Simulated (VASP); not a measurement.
# Zr2N in VASP: single point with PBE+D3(BJ)

Aim: the single point of Zr2N with PBE+D3(BJ).

All numbers are computed with VASP 6.6.1; they aren't measurements. Logs are shortened: lines on timing, memory, paths and dates and some standing lists are left out, and cuts for length are marked.

## (1) The cell of the first run

The cell holds a slab with vacuum, 6 atoms: a = 3.217 Å, b = 3.217 Å, c = 42.582 Å, α = 90.00°, β = 90.00°, γ = 120.00°.

## (2) Single point, PBE+D3(BJ)

File INCAR:

```
SYSTEM = Zr2N
PREC = Accurate ; ENCUT = 520
EDIFF = 1E-6 ; ISMEAR = 0
SIGMA = 0.1 ; LREAL = .False.
LASPH = .True. ; NELM = 120
ALGO = Normal ; ISIF = 2
LWAVE = .False. ; LCHARG = .False.
LDIPOL = .True. ; IDIPOL = 3
DIPOL = 0.5 0.5 0.500 ; GGA = PE
IVDW = 12 ; NBANDS = 38
GGA_COMPAT = .False. ; NELMDL = -8
```

File KPOINTS:

```
regular mesh
0
Gamma
  15 15 1
  0 0 0
```

File POSCAR:

```
Zr2N
1.0
    3.2172303254      0.0000000000      0.0000000000
   -1.6086151627      2.7862031916      0.0000000000
    0.0000000000      0.0000000000     42.5822050107
Zr N
4 2
Direct
    0.3333333333      0.6666666667      0.4682385262
    0.6666666667      0.3333333333      0.4093672378
    0.3333333333      0.6666666667      0.5911890596
    0.0000000000      0.0000000000      0.5317447623
    0.0000000000      0.0000000000      0.4378768885
    0.6666666667      0.3333333333      0.5615835257
```

Potentials or basis: VASP PAW PBE potentials, release 64 (Zr_sv, N).

Started as:

```sh
cat potpaw_PBE.64/Zr_sv/POTCAR potpaw_PBE.64/N/POTCAR > POTCAR
mpirun -np 1 vasp_std > vasp.out
```

OUTCAR:

```text
SYSTEM = Zr2N
   PREC = Accurate
   ENCUT = 520
   EDIFF = 1E-6
   ISMEAR = 0
   LREAL = .False.
   LASPH = .True.
   NELM = 120
   ISIF = 2
   GGA = PE
   IVDW = 12
   NELMDL = -8
 IVDW          = 12

 ion  position               nearest neighbor table
   1  0.333  0.667  0.468-   5 2.26   5 2.26   5 2.26   2 3.12   2 3.12   2 3.12   4 3.28   4 3.28
                             4 3.28
   2  0.667  0.333  0.409-   5 2.22   5 2.22   5 2.22   1 3.12   1 3.12   1 3.12
   3  0.333  0.667  0.591-   6 2.24   6 2.24   6 2.24   4 3.14   4 3.14   4 3.14
   4  0.000  0.000  0.532-   6 2.25   6 2.25   6 2.25   3 3.14   3 3.14   3 3.14   1 3.28   1 3.28
                             1 3.28
   5  0.000  0.000  0.438-   2 2.22   2 2.22   2 2.22   1 2.26   1 2.26   1 2.26
   6  0.667  0.333  0.562-   3 2.24   3 2.24   3 2.24   4 2.25   4 2.25   4 2.25

  LATTYP: Found a hexagonal cell.
 ALAT       =     3.2172303254
 C/A-ratio  =    13.2356718991

  Lattice vectors:

 A1 = (   3.2172303254,   0.0000000000,   0.0000000000)
 A2 = (  -1.6086151627,   2.7862031916,   0.0000000000)
 A3 = (   0.0000000000,   0.0000000000,  42.5822050107)

Analysis of symmetry for initial positions (statically):
=====================================================================
 Subroutine PRICEL returns:
 Original cell was already a primitive cell.

 Routine SETGRP: Setting up the symmetry group for a
 hexagonal supercell.

 Subroutine GETGRP returns: Found  6 space group operations
 (whereof  6 operations were pure point group operations)
 out of a pool of 24 trial point group operations.

The static configuration has the point symmetry C_3v.

Analysis of symmetry for dynamics (positions and initial velocities):
=====================================================================
 Subroutine PRICEL returns:
 Original cell was already a primitive cell.

 Routine SETGRP: Setting up the symmetry group for a
 hexagonal supercell.

 Subroutine GETGRP returns: Found  6 space group operations
 (whereof  6 operations were pure point group operations)
 out of a pool of 24 trial point group operations.

The dynamic configuration has the point symmetry C_3v.

 Subroutine INISYM returns: Found  6 space group operations
 (whereof  6 operations are pure point group operations),
 and found     1 'primitive' translations

----------------------------------------------------------------------------------------

                                     Primitive cell

  volume of cell :     381.7008

  direct lattice vectors                    reciprocal lattice vectors
     3.217230325  0.000000000  0.000000000     0.310826363  0.179455684  0.000000000
    -1.608615163  2.786203192  0.000000000     0.000000000  0.358911368  0.000000000
     0.000000000  0.000000000 42.582205011     0.000000000  0.000000000  0.023483988

  length of vectors
     3.217230325  3.217230325 42.582205011     0.358911368  0.358911368  0.023483988

  position of ions in fractional coordinates (direct lattice)
     0.333333333  0.666666667  0.468238526
     0.666666667  0.333333333  0.409367238
     0.333333333  0.666666667  0.591189060
     0.000000000  0.000000000  0.531744762
     0.000000000  0.000000000  0.437876888
     0.666666667  0.333333333  0.561583526

  ion indices of the primitive-cell ions
   primitive index   ion index
                 1           1
                 2           2
                 3           3
                 4           4
                 5           5
                 6           6

----------------------------------------------------------------------------------------

 KPOINTS: regular mesh

Automatic generation of k-mesh.
 Grid dimensions read from file:
 generate k-points for:   15   15    1

 Generating k-lattice:

  Cartesian coordinates                     Fractional coordinates (reciprocal lattice)
     0.020721758  0.011963712  0.000000000     0.066666667  0.000000000  0.000000000
     0.000000000  0.023927425  0.000000000     0.000000000  0.066666667  0.000000000
     0.000000000  0.000000000  0.023483988     0.000000000  0.000000000  1.000000000

  Length of vectors
     0.023927425  0.023927425  0.023483988

  Shift w.r.t. Gamma in fractional coordinates (k-lattice)
     0.000000000  0.000000000  0.000000000

 Subroutine IBZKPT returns following result:
 ===========================================

 Found     27 irreducible k-points:

 Following reciprocal coordinates:
            Coordinates               Weight
  0.000000  0.000000  0.000000      1.000000
  0.066667 -0.000000  0.000000      6.000000
  0.133333  0.000000  0.000000      6.000000
  0.200000  0.000000  0.000000      6.000000
  0.266667  0.000000  0.000000      6.000000
  0.333333  0.000000  0.000000      6.000000
[... 16 lines left out ...]
  0.333333  0.200000  0.000000     12.000000
  0.400000  0.200000  0.000000      6.000000
 [... further k-points ...]
   k-points           NKPTS =     27   k-points in BZ     NKDIM =     27   number of bands    NBANDS=     38
   number of dos      NEDOS =    301   number of ions     NIONS =      6
   total plane-waves  NPLWV = 184320
   dimension x,y,z NGX =    24 NGY =   24 NGZ =  320
   dimension x,y,z NGXF=    48 NGYF=   48 NGZF=  640
   ions per type =               4   2
   NGX,Y,Z   is equivalent  to a cutoff of  12.40, 12.40, 12.49 a.u.
   NGXF,Y,Z  is equivalent  to a cutoff of  24.80, 24.80, 24.99 a.u.
 SYSTEM =  Zr2N
   PREC   = accura    normal or accurate (medium, high low for compatibility)
   ISTART =      0    job   : 0-new  1-cont  2-samecut
   ICHARG =      2    charge: 1-file 2-atom 10-const
   ISPIN  =      1    spin polarized calculation?
   LNONCOLLINEAR =      F non collinear calculations
   LSORBIT =      F    spin-orbit coupling
   LASPH  =      T    aspherical Exc in radial PAW
   ENCUT  =  520.0 eV  38.22 Ry    6.18 a.u.   5.98  5.98 79.17*2*pi/ulx,y,z
   NELM   =    120;   NELMIN=  2; NELMDL= -8     # of ELM steps
   EDIFF  = 0.1E-05   stopping-criterion for ELM
   LREAL  =      F    real-space projection
   EDIFFG = 0.1E-04   stopping-criterion for IOM
   NSW    =      0    number of steps for IOM
   IBRION =     -1    ionic relax: 0-MD 1-quasi-New 2-CG
   NFREE  =      0    steps in history (QN), initial steepest desc. (CG)
   ISIF   =      2    stress and relaxation
   ISYM   =      2    0-nonsym 1-usesym 2-fastsym
   POTIM  = 0.5000    time-step for ionic-motion
   TEBEG  =    0.0;   TEEND  =   0.0 temperature during run
   PSTRESS=    0.0 pullay stress
   NELECT =      58.0000    total number of electrons
   NUPDOWN=      -1.0000    fix difference up-down
   EMIN   =  10.00;   EMAX   =-10.00  energy-range for DOS
   EFERMI =   0.00;   METHOD = LEGACY
   ISMEAR =     0;   SIGMA  =   0.10  broadening in eV -4-tet -1-fermi 0-gaus
   EFERMI_NEDOS =   21; number of points for ismear=-14 and -15
   IALGO  =     38    algorithm
   IMIX   =      4    mixing-type and parameters
     AMIX     =   0.40;   BMIX     =  1.00
     AMIX_MAG =   1.60;   BMIX_MAG =  1.00
  volume/ion in A,a.u.               =      63.62       429.31
  Fermi-wavevector in a.u.,A,eV,Ry     =   0.873594  1.650854 10.383518  0.763167
  Thomas-Fermi vector in A             =   1.993007
   LORBIT       =      0    0 simple, 1 ext, 2 COOP (PROOUT), +10 PAW based schemes
   GGA     = PE    functional components
   LHFCALC =     F    Hartree Fock is set to
   AEXX    =    0.0000 exact exchange contribution
   IVDW    =    12    specifies the selected vdW correction
   LEPSILON=     F    determine dielectric tensor
   LRPA    =     F    only Hartree local field effects (RPA)
 non-spin polarized calculation
 Gauss-broadening in eV      SIGMA  =   0.10
  energy-cutoff  :      520.00
  volume of cell :      381.70
 maximum number of plane-waves:     10398
 NGX is ok and might be reduce to    24
   NGX = 11   NGY = 11   NGZ =159

 dipolmoment           0.000000      0.000000      0.013941 electrons x Angstroem

 number of electron      58.0000005 magnetization

 dipolmoment           0.000000      0.000000     -0.001122 electrons x Angstroem

 Free energy of the ion-electron system (eV)
  ---------------------------------------------------
  ext. energy  EPLUGINS =         0.00000000
  ---------------------------------------------------
  free energy    TOTEN  =       -55.82385171 eV

  energy without entropy =      -55.78485625  energy(sigma->0) =      -55.80435398

 E-fermi :  -0.7826     XC(G=0):  -3.4162

 val. band max:       -0.7871119390   @ k =   0.3333   0.1333   0.0000
 cond. band min:      -0.7778721597   @ k =   0.2667   0.0667   0.0000
 fundamental gap:      0.0092397793
 Fermi energy:        -0.7825785704

 k-point     1 :       0.0000    0.0000    0.0000
  band No.  band energies     occupation
      1     -49.9316      2.00000
      2     -49.9224      2.00000
      3     -49.4640      2.00000
      4     -49.4128      2.00000
      5     -28.4615      2.00000
      6     -28.3872      2.00000
[... 30 lines left out ...]
     37       1.4596      0.00000
     38       1.6810      0.00000

 k-point     2 :       0.0667   -0.0000    0.0000
  band No.  band energies     occupation
      1     -49.9273      2.00000
      2     -49.9180      2.00000
      3     -49.4595      2.00000
      4     -49.4093      2.00000
      5     -28.4501      2.00000
      6     -28.3799      2.00000
[... 30 lines left out ...]
     37       1.6568      0.00000
     38       1.7623      0.00000
[... 859 lines left out ...]
     37       2.6048      0.00000
     38       3.1597      0.00000

 k-point    24 :       0.4000    0.2000    0.0000
  band No.  band energies     occupation
      1     -49.8227      2.00000
      2     -49.8110      2.00000
      3     -49.3442      2.00000
      4     -49.3336      2.00000
      5     -28.3950      2.00000
      6     -28.3692      2.00000
[... 30 lines left out ...]
     37       2.5613      0.00000
     38       3.3062      0.00000

 [... further k-points ...]

------------------------ aborting loop because EDIFF is reached ----------------------------------------

 vacuum level on the upper side and lower side of the slab       (xc-potential included)        -0.157        -0.136

 Edisp (eV)   -2.14279

 E8    (eV) :    -1.0578

  FORCE on cell =-STRESS in cart. coord.  units (eV):
  Direction    XX          YY          ZZ          XY          YZ          ZX
  --------------------------------------------------------------------------------------
  -------------------------------------------------------------------------------------
  Total       1.02732     1.02732     0.08784     0.00000     0.00000     0.00000
  in kB       4.31216     4.31216     0.36869     0.00000     0.00000     0.00000
  external pressure =        3.00 kB  Pullay stress =        0.00 kB

 VOLUME and BASIS-vectors are now :
 -----------------------------------------------------------------------------
  energy-cutoff  :      520.00
  volume of cell :      381.70
      direct lattice vectors                 reciprocal lattice vectors
     3.217230325  0.000000000  0.000000000     0.310826363  0.179455684  0.000000000
    -1.608615163  2.786203192  0.000000000     0.000000000  0.358911368  0.000000000
     0.000000000  0.000000000 42.582205011     0.000000000  0.000000000  0.023483988

 POSITION                                       TOTAL-FORCE (eV/Angst)
 -----------------------------------------------------------------------------------
     -0.00000      1.85747     19.93863        -0.000000      0.000000      0.022900
      1.60862      0.92873     17.43176         0.000000      0.000000     -0.029824
     -0.00000      1.85747     25.17413         0.000000     -0.000000      0.025943
      0.00000      0.00000     22.64286         0.000000      0.000000     -0.021788
      0.00000      0.00000     18.64576        -0.000000      0.000000      0.002233
      1.60862      0.92873     23.91346         0.000000     -0.000000      0.000536
 -----------------------------------------------------------------------------------
    total drift:                                0.000000     -0.000000     -0.000015

  FREE ENERGIE OF THE ION-ELECTRON SYSTEM (eV)
  ---------------------------------------------------
  free  energy   TOTEN  =       -57.9666400857 eV

  energy  without entropy=      -57.9276446282  energy(sigma->0) =      -57.94714236

 vacuum level on the upper side and lower side of the slab         3.580         3.601
```

Run time: 22 min. Hardware: 1 thread of Oxide Virtual Turin-like, shared host; peak memory 0.57 GiB.

What came out:

```yaml
Free_energy: -57.9666 eV
Largest_force: 0.030 eV/Å
Band_gap_on_the_k_mesh: zero (bands 29 and 30 overlap by 0.44 eV)
Dispersion_energy_per_atom: -0.357 eV
```

Forces in eV/Å, atoms in the order of the input:
```
Zr   0.000  0.000  0.023
Zr   0.000  0.000 -0.030
Zr   0.000  0.000  0.026
Zr   0.000  0.000 -0.022
N    0.000  0.000  0.002
N    0.000  0.000  0.001
```
